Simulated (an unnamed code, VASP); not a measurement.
**HC8Cl in VASP and in the unnamed code**

```
CELL_PARAMETERS angstrom
4.93140 0.00000 0.00000
-2.46570 4.27072 0.00000
0.00000 0.00000 18.00000
ATOMIC_POSITIONS crystal
C 0.16667 0.33333 0.22222
C 0.16667 0.83333 0.22222
C 0.66667 0.33333 0.22222
C 0.66667 0.83333 0.22222
C 0.33333 0.16667 0.22222
C 0.33333 0.66667 0.22222
C 0.83333 0.16667 0.22222
C 0.83333 0.66667 0.22222
Cl 0.03587 0.33333 0.32000
H 0.29746 0.33333 0.32000
```

Alike in both runs: task single point; functional PBE; dispersion D3(BJ); k mesh 6 × 6 × 1; occupations gaussian, width 0.1 eV; no spin polarisation.

|  | VASP | unnamed code |
| --- | --- | --- |
| version | VASP 6.6.1 | unnamed code |
| potentials or method | VASP PAW PBE potentials, release 64 (C, Cl, H), cutoff 520 eV | scalar-relativistic, plane waves, PAW |
| valence electrons in the cell | 40 | 40 |

```csv
,VASP,unnamed code,unnamed code less VASP
gap on the k mesh at the Fermi level (eV),0.28,0.27,-0.008
least direct gap on the mesh (eV),0.28,0.27,-0.008
rms of the force components (eV/Å),2.831,2.830,-0.0008
```

Atom by atom the forces differ by 0.028 eV/Å (rms over components).

How long it took:

- unnamed code: 23 s of wall time on 1 thread of an Arm Neoverse V1, started by `dft run input.yaml --threads 1 --pin off --max-ram 3072MiB --backend cpu --events-out ev --progress --plain --runs-dir out`.

Each run was timed once on a shared host, so it is rough. A run may also have computed things that aren't shown. The unnamed code was a development build. These times show the scale of the cost.
